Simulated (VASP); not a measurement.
# SnO (Pmm2) in VASP: single point with PBEsol

Aim: the single point of SnO with PBEsol.

Program: VASP 6.6.1. These are calculated values, not measurements. Logs are shortened: lines on timing, memory, paths and dates and some standing lists are left out, and cuts for length are marked.

## 1. The cell of the first run

It takes space group Pmm2 (No. 25, orthorhombic). Conventional cell: a = 3.806 Å, b = 3.806 Å, c = 9.503 Å, α = 90.00°, β = 90.00°, γ = 90.00°. Within 2.9 Å of Sn (site symmetry mm2) lie 4 O at 2.22 Å. Within 2.9 Å of Sn (site symmetry mm2) lie 4 O at 2.22 to 2.43 Å. Within 2.7 Å of Sn (site symmetry mm2) lie 4 O at 2.06 to 2.22 Å. Sn (site symmetry mm2) has 4 O at 2.22 Å within 2.9 Å. Within 2.8 Å of O (site symmetry mm2) lie 4 Sn at 2.06 to 2.43 Å and 4 O at 2.71 Å. Within 2.9 Å of O (site symmetry mm2) lie 4 Sn at 2.22 Å and 4 O at 2.69 Å. Within 2.9 Å of O (site symmetry mm2) lie 4 Sn at 2.22 Å and 4 O at 2.69 Å. Within 2.9 Å of O (site symmetry mm2) lie 4 Sn at 2.22 Å and 4 O at 2.71 Å.

## 2. Single point, PBEsol (atom 5 (O) moved +0.360 Å along Cartesian [0 0 1])

File INCAR:

```
  PREC = Accurate
  ENCUT = 520
  EDIFF = 1E-6
  ISMEAR = 0
  SIGMA = 0.15
  LREAL = False
  LASPH = True
  NELM = 100
  ALGO = Fast
  ISIF = 2
  LWAVE = False
  LCHARG = False
  GGA = PS
  NBANDS = 50
```

File KPOINTS:

```
Automatic mesh
0
Gamma
  10 10 4
```

File POSCAR:

```
SnO
1.0
    2.6910265907     -2.6910263660      0.0000000000
    2.6910265907      2.6910263660      0.0000000000
    0.0000000000      0.0000000000      9.5027697182
Sn O
4 4
Direct
    0.7500077544      0.2499922456      0.8712316868
    0.2499922456      0.7500077544      0.1287683132
    0.7499922456      0.2500077544      0.3712316868
    0.2500077544      0.7499922456      0.6287683132
    0.2499958225      0.2500041775      0.2878836919
    0.7500041775      0.7499958225      0.7500000000
    0.2500041775      0.2499958225      0.7500000000
    0.7499958225      0.7500041775      0.2500000000
```

Potentials or basis: VASP PAW PBE potentials, release 64 (Sn_d, O).

Started as:

```bash
$ cat potpaw_PBE.64/Sn_d/POTCAR potpaw_PBE.64/O/POTCAR > POTCAR
$ mpirun -np 1 vasp_std > vasp.out
```

OUTCAR:

```text
PREC = Accurate
   ENCUT = 520
   EDIFF = 1E-6
   ISMEAR = 0
   LREAL = False
   LASPH = True
   NELM = 100
   ISIF = 2
   GGA = PS

 ion  position               nearest neighbor table
   1  0.750  0.250  0.871-   6 2.22   7 2.22   6 2.22   7 2.22   4 3.54   4 3.54   4 3.54   4 3.54
                             2 3.64   2 3.64   2 3.64   2 3.64
   2  0.250  0.750  0.129-   8 2.22   8 2.22   5 2.43   5 2.43   3 3.54   3 3.54   3 3.54   3 3.54
                             1 3.64   1 3.64   1 3.64   1 3.64
   3  0.750  0.250  0.371-   5 2.06   5 2.06   8 2.22   8 2.22   2 3.54   2 3.54   2 3.54   2 3.54
                             4 3.64   4 3.64   4 3.64   4 3.64
   4  0.250  0.750  0.629-   6 2.22   7 2.22   7 2.22   6 2.22   1 3.54   1 3.54   1 3.54   1 3.54
                             3 3.64   3 3.64   3 3.64   3 3.64
   5  0.250  0.250  0.288-   3 2.06   3 2.06   2 2.43   2 2.43
   6  0.750  0.750  0.750-   1 2.22   4 2.22   4 2.22   1 2.22
   7  0.250  0.250  0.750-   1 2.22   4 2.22   1 2.22   4 2.22
   8  0.750  0.750  0.250-   2 2.22   3 2.22   3 2.22   2 2.22

  LATTYP: Found a simple tetragonal cell.
 ALAT       =     3.8056861424
 C/A-ratio  =     2.4969924904

  Lattice vectors:

 A1 = (   2.6910265907,  -2.6910263660,   0.0000000000)
 A2 = (   2.6910265907,   2.6910263660,   0.0000000000)
 A3 = (   0.0000000000,   0.0000000000,   9.5027697182)

Analysis of symmetry for initial positions (statically):
=====================================================================
 Subroutine PRICEL returns:
 Original cell was already a primitive cell.

 Routine SETGRP: Setting up the symmetry group for a
 simple tetragonal supercell.

 Subroutine GETGRP returns: Found  1 space group operations
 (whereof  1 operations were pure point group operations)
 out of a pool of 16 trial point group operations.

The static configuration has the point symmetry C_1 .

Analysis of symmetry for dynamics (positions and initial velocities):
=====================================================================
 Subroutine PRICEL returns:
 Original cell was already a primitive cell.

 Routine SETGRP: Setting up the symmetry group for a
 simple tetragonal supercell.

 Subroutine GETGRP returns: Found  1 space group operations
 (whereof  1 operations were pure point group operations)
 out of a pool of 16 trial point group operations.

The dynamic configuration has the point symmetry C_1 .

 Subroutine INISYM returns: Found  1 space group operations
 (whereof  1 operations are pure point group operations),
 and found     1 'primitive' translations

----------------------------------------------------------------------------------------

                                     Primitive cell

  volume of cell :     137.6310

  direct lattice vectors                    reciprocal lattice vectors
     2.691026591 -2.691026366  0.000000000     0.185802698 -0.185802713  0.000000000
     2.691026591  2.691026366  0.000000000     0.185802698  0.185802713  0.000000000
     0.000000000  0.000000000  9.502769718     0.000000000  0.000000000  0.105232477

  length of vectors
     3.805686142  3.805686142  9.502769718     0.262764706  0.262764706  0.105232477

  position of ions in fractional coordinates (direct lattice)
     0.750007754  0.249992246  0.871231687
     0.249992246  0.750007754  0.128768313
     0.749992246  0.250007754  0.371231687
     0.250007754  0.749992246  0.628768313
     0.249995822  0.250004178  0.287883692
     0.750004178  0.749995822  0.750000000
     0.250004178  0.249995822  0.750000000
     0.749995822  0.750004178  0.250000000

  ion indices of the primitive-cell ions
   primitive index   ion index
                 1           1
                 2           2
                 3           3
                 4           4
                 5           5
                 6           6
                 7           7
                 8           8

----------------------------------------------------------------------------------------

 KPOINTS: Automatic mesh

Automatic generation of k-mesh.
 Grid dimensions read from file:
 generate k-points for:   10   10    4

 Generating k-lattice:

  Cartesian coordinates                     Fractional coordinates (reciprocal lattice)
     0.018580270 -0.018580271  0.000000000     0.100000000  0.000000000  0.000000000
     0.018580270  0.018580271  0.000000000     0.000000000  0.100000000  0.000000000
     0.000000000  0.000000000  0.026308119     0.000000000  0.000000000  0.250000000

  Length of vectors
     0.026276471  0.026276471  0.026308119

  Shift w.r.t. Gamma in fractional coordinates (k-lattice)
     0.000000000  0.000000000  0.000000000

 Subroutine IBZKPT returns following result:
 ===========================================

 Found    204 irreducible k-points:

 Following reciprocal coordinates:
            Coordinates               Weight
  0.000000  0.000000  0.000000      1.000000
  0.100000  0.000000  0.000000      2.000000
  0.000000  0.100000  0.000000      2.000000
  0.200000  0.000000  0.000000      2.000000
  0.000000  0.200000  0.000000      2.000000
  0.300000  0.000000  0.000000      2.000000
[... 16 lines left out ...]
 -0.100000  0.400000  0.000000      2.000000
 -0.400000  0.100000  0.000000      2.000000
 [... further k-points ...]
   k-points           NKPTS =    204   k-points in BZ     NKDIM =    204   number of bands    NBANDS=     50
   number of dos      NEDOS =    301   number of ions     NIONS =      8
   total plane-waves  NPLWV =  56448
   dimension x,y,z NGX =    28 NGY =   28 NGZ =   72
   dimension x,y,z NGXF=    56 NGYF=   56 NGZF=  144
   ions per type =               4   4
   NGX,Y,Z   is equivalent  to a cutoff of  12.23, 12.23, 12.60 a.u.
   NGXF,Y,Z  is equivalent  to a cutoff of  24.46, 24.46, 25.19 a.u.
 SYSTEM =  unknown system
   PREC   = accura    normal or accurate (medium, high low for compatibility)
   ISTART =      0    job   : 0-new  1-cont  2-samecut
   ICHARG =      2    charge: 1-file 2-atom 10-const
   ISPIN  =      1    spin polarized calculation?
   LNONCOLLINEAR =      F non collinear calculations
   LSORBIT =      F    spin-orbit coupling
   LASPH  =      T    aspherical Exc in radial PAW
   ENCUT  =  520.0 eV  38.22 Ry    6.18 a.u.   7.08  7.08 17.67*2*pi/ulx,y,z
   NELM   =    100;   NELMIN=  2; NELMDL= -5     # of ELM steps
   EDIFF  = 0.1E-05   stopping-criterion for ELM
   LREAL  =      F    real-space projection
   EDIFFG = 0.1E-04   stopping-criterion for IOM
   NSW    =      0    number of steps for IOM
   IBRION =     -1    ionic relax: 0-MD 1-quasi-New 2-CG
   NFREE  =      0    steps in history (QN), initial steepest desc. (CG)
   ISIF   =      2    stress and relaxation
   ISYM   =      2    0-nonsym 1-usesym 2-fastsym
   POTIM  = 0.5000    time-step for ionic-motion
   TEBEG  =    0.0;   TEEND  =   0.0 temperature during run
   PSTRESS=    0.0 pullay stress
   NELECT =      80.0000    total number of electrons
   NUPDOWN=      -1.0000    fix difference up-down
   EMIN   =  10.00;   EMAX   =-10.00  energy-range for DOS
   EFERMI =   0.00;   METHOD = LEGACY
   ISMEAR =     0;   SIGMA  =   0.15  broadening in eV -4-tet -1-fermi 0-gaus
   EFERMI_NEDOS =   21; number of points for ismear=-14 and -15
   IALGO  =     68    algorithm
   IMIX   =      4    mixing-type and parameters
     AMIX     =   0.40;   BMIX     =  1.00
     AMIX_MAG =   1.60;   BMIX_MAG =  1.00
  volume/ion in A,a.u.               =      17.20       116.10
  Fermi-wavevector in a.u.,A,eV,Ry     =   1.366258  2.581854 25.397471  1.866661
  Thomas-Fermi vector in A             =   2.492415
   LORBIT       =      0    0 simple, 1 ext, 2 COOP (PROOUT), +10 PAW based schemes
   GGA     = PS    functional components
   LHFCALC =     F    Hartree Fock is set to
   AEXX    =    0.0000 exact exchange contribution
   IVDW    =     0    specifies the selected vdW correction
   LEPSILON=     F    determine dielectric tensor
   LRPA    =     F    only Hartree local field effects (RPA)
 non-spin polarized calculation
 RMM-DIIS sequential band-by-band and
 Gauss-broadening in eV      SIGMA  =   0.15
  energy-cutoff  :      520.00
  volume of cell :      137.63
 maximum number of plane-waves:      3740
   NGX = 15   NGY = 15   NGZ = 35

 number of electron      79.9999981 magnetization

 Free energy of the ion-electron system (eV)
  ---------------------------------------------------
  ext. energy  EPLUGINS =         0.00000000
  ---------------------------------------------------
  free energy    TOTEN  =       -47.90259749 eV

  energy without entropy =      -47.89334843  energy(sigma->0) =      -47.89797296

 E-fermi :   7.2359     XC(G=0): -10.5991

 val. band max:        7.2261866114   @ k =   0.5000   0.5000   0.5000
 cond. band min:       7.2449849044   @ k =   0.5000   0.4000   0.0000
 fundamental gap:      0.0187982930
 Fermi energy:         7.2359030656

 k-point     1 :       0.0000    0.0000    0.0000
  band No.  band energies     occupation
      1     -14.8938      2.00000
      2     -14.7675      2.00000
      3     -14.6106      2.00000
      4     -14.6066      2.00000
      5     -14.5910      2.00000
      6     -14.5865      2.00000
[... 42 lines left out ...]
     49      12.8536      0.00000
     50      13.3929      0.00000

 k-point     2 :       0.1000    0.0000    0.0000
  band No.  band energies     occupation
      1     -14.8857      2.00000
      2     -14.7628      2.00000
      3     -14.6127      2.00000
      4     -14.6064      2.00000
      5     -14.6061      2.00000
      6     -14.5805      2.00000
[... 42 lines left out ...]
     49      12.8783      0.00000
     50      13.0946      0.00000

 k-point     3 :       0.0000    0.1000    0.0000
  band No.  band energies     occupation
      1     -14.8903      2.00000
      2     -14.7628      2.00000
      3     -14.6300      2.00000
      4     -14.6122      2.00000
      5     -14.5906      2.00000
      6     -14.5827      2.00000
[... 42 lines left out ...]
     49      12.5573      0.00000
     50      13.3926      0.00000

 k-point     4 :       0.2000    0.0000    0.0000
  band No.  band energies     occupation
      1     -14.8659      2.00000
      2     -14.7497      2.00000
      3     -14.6376      2.00000
      4     -14.6178      2.00000
      5     -14.6051      2.00000
      6     -14.5725      2.00000
[... 999 lines left out ...]
 k-point    23 :      -0.1000    0.4000    0.0000
  band No.  band energies     occupation
      1     -14.8422      2.00000
      2     -14.7761      2.00000
      3     -14.7033      2.00000
      4     -14.6289      2.00000
      5     -14.6131      2.00000
      6     -14.5944      2.00000
[... 42 lines left out ...]
     49      13.1493      0.00000
     50      13.5604      0.00000

 k-point    24 :      -0.4000    0.1000    0.0000
  band No.  band energies     occupation
      1     -14.8321      2.00000
      2     -14.7024      2.00000
      3     -14.6975      2.00000
      4     -14.6315      2.00000
      5     -14.6180      2.00000
      6     -14.6088      2.00000
[... 42 lines left out ...]
     49      13.2903      0.00000
     50      13.3720      0.00000

 [... further k-points ...]

------------------------ aborting loop because EDIFF is reached ----------------------------------------

  FORCE on cell =-STRESS in cart. coord.  units (eV):
  Direction    XX          YY          ZZ          XY          YZ          ZX
  --------------------------------------------------------------------------------------
  -------------------------------------------------------------------------------------
  Total        1.3493752      1.3493678      0.3998085     -2.6062682     -0.0001056      0.0000088
  in kB       15.7082269     15.7081409      4.6542154    -30.3398580     -0.0012290      0.0001024
  external PRESSURE =      12.0235277 kB  Pullay stress =       0.0000000 kB

 VOLUME and BASIS-vectors are now :
 -----------------------------------------------------------------------------
  energy-cutoff  :      520.00
  volume of cell :      137.63
      direct lattice vectors                 reciprocal lattice vectors
     2.691026591 -2.691026366  0.000000000     0.185802698 -0.185802713  0.000000000
     2.691026591  2.691026366  0.000000000     0.185802698  0.185802713  0.000000000
     0.000000000  0.000000000  9.502769718     0.000000000  0.000000000  0.105232477

 POSITION                                       TOTAL-FORCE (eV/Angst)
 -----------------------------------------------------------------------------------
      2.69103     -1.34555      8.27911         0.000004      0.000094     -0.330980
      2.69103      1.34555      1.22366         0.000033     -0.000050      0.951689
      2.69103     -1.34547      3.52773         0.000118     -0.000170      2.174661
      2.69103      1.34547      5.97504        -0.000002      0.000086     -0.611880
      1.34551      0.00002      2.73569        -0.000161      0.000092     -2.773152
      4.03654     -0.00002      7.12708        -0.000002     -0.000051      0.578191
      1.34551     -0.00002      7.12708         0.000007     -0.000057      0.492563
      4.03654      0.00002      2.37569         0.000003      0.000055     -0.481092
 -----------------------------------------------------------------------------------
    total drift:                               -0.000001      0.000013     -0.000100

  FREE ENERGIE OF THE ION-ELECTRON SYSTEM (eV)
  ---------------------------------------------------
  free  energy   TOTEN  =       -47.9025974854 eV

  energy  without entropy=      -47.8933484332  energy(sigma->0) =      -47.89797296
```

It took 27 min on 1 thread of Oxide Virtual Turin-like, shared host; peak memory 0.93 GiB.

What came out:

```yaml
Free_energy: -47.9026 eV
Pressure: 1.2 GPa
Largest_force: 2.773 eV/Å
Band_gap_on_the_k_mesh: zero (bands 40 and 41 overlap by 0.41 eV)
```

Forces in eV/Å, atoms in the order of the input:
```
Sn   0.000  0.000 -0.331
Sn   0.000  0.000  0.952
Sn   0.000  0.000  2.175
Sn   0.000  0.000 -0.612
O    0.000  0.000 -2.773
O    0.000  0.000  0.578
O    0.000  0.000  0.493
O    0.000  0.000 -0.481
```

Caveat: the cell differs from its parent crystal (atom 5 (O) moved +0.360 Å along Cartesian [0 0 1]); semilocal functionals underestimate gaps, and a narrow one can read as zero; the PAW data sets were made with another functional, which shifts forces and pressure a little; spin-orbit coupling is left out, which moves the levels of the heavy elements.
